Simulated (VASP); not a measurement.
Here is a VASP 6.6.1 calculation.

The input POSCAR:

```
Cu
1.0
    1.2423612020     -4.0543660062      0.0000000000
    1.2423612020      4.0543660062      0.0000000000
    0.0000000000      0.0000000000      2.5240469776
Cu
2
Direct
    0.8661333500      0.1338666500      0.7500000000
    0.1338666500      0.8661333500      0.2500000000
```

INCAR.step1

```
ALGO     = Normal         # electronic algorithm
EDIFF    = 1E-5           # SCF threshold, eV
ENCUT    = 520            # plane-wave cutoff, eV
GGA      = PE             # functional
ISIF     = 2              # what is computed and relaxed
ISMEAR   = -1             # smearing method
KPAR     = 2            
LASPH    = T              # aspherical terms in the spheres
LCHARG   = F              # write CHGCAR
LREAL    = F              # projectors in reciprocal space
LWAVE    = T              # write WAVECAR
NBANDS   = 18             # bands
NELM     = 60             # most SCF steps
PREC     = Accurate       # precision mode
SIGMA    = 0.05           # smearing width, eV
```

INCAR.step2

```
AEXX     = 0.25           # exact-exchange fraction
ALGO     = Normal         # electronic algorithm
EDIFF    = 1E-6           # SCF threshold, eV
ENCUT    = 520            # plane-wave cutoff, eV
GGA      = PE             # functional
ISIF     = 2              # what is computed and relaxed
ISMEAR   = -1             # smearing method
ISTART   = 1            
KPAR     = 2            
LASPH    = T              # aspherical terms in the spheres
LCHARG   = F              # write CHGCAR
LHFCALC  = T              # exact exchange
LREAL    = F              # projectors in reciprocal space
LWAVE    = F              # write WAVECAR
NBANDS   = 18             # bands
NELM     = 60             # most SCF steps
PREC     = Accurate       # precision mode
PRECFOCK = Normal       
SIGMA    = 0.05           # smearing width, eV
```

File KPOINTS:

```
k-points
0
Gamma
  6 6 6
```

Potentials or basis: VASP PAW PBE potentials, release 64 (Cu).

Run with:

```bash
$ cat potpaw_PBE.64/Cu/POTCAR > POTCAR
$ cp INCAR.step1 INCAR
$ mpirun -np 2 vasp_std > vasp.out
$ cp INCAR.step2 INCAR
$ mpirun -np 2 vasp_std > vasp.out
```

**Question.** Estimate the pressure.

**Answer.** -1.5 GPa.

**Question.** What does it give for the largest force?

**Answer.** 0.005 eV/Å.

Forces in eV/Å, atoms in the order of the input:
```
Cu   0.000  0.005  0.000
Cu   0.000 -0.005  0.000
```

Caveat: the k points lie up to 0.44 Å⁻¹ apart, too coarse for converged energies and pressures of a metal; the PAW data sets were made with another functional, which shifts forces and pressure a little.

Run time: the PBE0 single point behind this (2 atoms in its input) took 2.3 h of wall time on 2 MPI ranks of Intel Xeon Platinum 8375C (Ice Lake). The host was shared, so the time is rough.
